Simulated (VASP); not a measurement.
Here is a VASP 6.6.1 calculation.

INCAR

```
SYSTEM = LiPS3
PREC = Accurate
ENCUT = 750
EDIFF = 1E-6
ISMEAR = 0
SIGMA = 0.15
LREAL = .FALSE.
LASPH = .TRUE.
NELM = 120
ALGO = Normal
ISIF = 2
LWAVE = .FALSE.
LCHARG = .TRUE.
GGA = PE
LELF = .TRUE.
LVHAR = .TRUE.
NBANDS = 37
GGA_COMPAT = .FALSE.
```

File KPOINTS:

```
Automatic mesh
0
G
  2 2 2
  0 0 0
```

File POSCAR:

```
LiPS3
1.0
    0.0000000000      4.5979361945      4.5979361945
    4.5979361945      0.0000000000      4.5979361945
    4.5979361945      4.5979361945      0.0000000000
Li P S
2 2 6
Direct
    0.7500000000      0.7500000000      0.7500000000
    0.2500000000      0.2500000000      0.2500000000
    0.5000000000      0.5000000000      0.5000000000
    0.0000000000      0.0000000000      0.0000000000
    0.7498672653      0.2501327347      0.2501327347
    0.2501327347      0.2501327347      0.7498672653
    0.2501327347      0.7498672653      0.7498672653
    0.2501327347      0.7498672653      0.2501327347
    0.7498672653      0.2501327347      0.7498672653
    0.7498672653      0.7498672653      0.2501327347
```

Potentials or basis: VASP PAW PBE potentials, release 64 (Li_sv, P, S).

Run with:

```console
$ cat potpaw_PBE.64/Li_sv/POTCAR potpaw_PBE.64/P/POTCAR potpaw_PBE.64/S/POTCAR > POTCAR
$ mpirun -np 1 vasp_std > vasp.out
```

Task: Estimate the band gap on the k mesh.

Result: Zero (bands 26 and 27 overlap by 0.50 eV).

Task: What does it give for the pressure?

Result: -0.4 GPa.

Forces in eV/Å, atoms in the order of the input:
```
Li   0.000  0.000  0.000
Li   0.000  0.000  0.000
P    0.000  0.000  0.000
P    0.000  0.000  0.000
S   -0.006  0.000  0.000
S    0.000  0.000 -0.006
S    0.006  0.000  0.000
S    0.000 -0.006  0.000
S    0.000  0.006  0.000
S    0.000  0.000  0.006
```

Caveat: the k points lie up to 0.59 Å⁻¹ apart; semilocal functionals underestimate gaps, and a narrow one can read as zero.

The PBE single point behind this (10 atoms in its input) took 61 s of wall time on one MPI rank of Intel Xeon 8481C. The host was shared with other jobs, which can slow a run.
